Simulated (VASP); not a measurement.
A run of VASP 6.6.1 is set up as follows.

The input INCAR:

```
ALGO = Normal
EDIFF = 1E-6
ENCUT = 500
GGA = PE
GGA_COMPAT = F
ISIF = 2
ISMEAR = 0
LASPH = T
LCHARG = F
LREAL = F
LWAVE = F
NBANDS = 12
NELM = 120
PREC = Accurate
SIGMA = 0.05
```

Contents of KPOINTS:

```
k-points
0
Gamma
  18 18 18
```

The input POSCAR:

```
Nb
1.0
   -1.6551797847      1.6551797847      1.6551797847
    1.6551797847     -1.6551797847      1.6551797847
    1.6551797847      1.6551797847     -1.6551797847
Nb
1
Direct
    0.0000000000      0.0000000000      0.0000000000
```

Potentials or basis: VASP PAW PBE potentials, release 64 (Nb_sv).

Command:

```sh
$ cat potpaw_PBE.64/Nb_sv/POTCAR > POTCAR
$ mpirun -np 1 vasp_std > vasp.out
```

Task: Predict the band gap on the k mesh.

Result: Zero (an odd number of electrons rules out a gap without spin polarisation).

Task: What does it give for the pressure?

Result: -0.4 GPa.

Time and hardware: the PBE single point behind this took 18 s (wall time) on one MPI rank of Intel Xeon 8481C. The host was shared with other jobs.
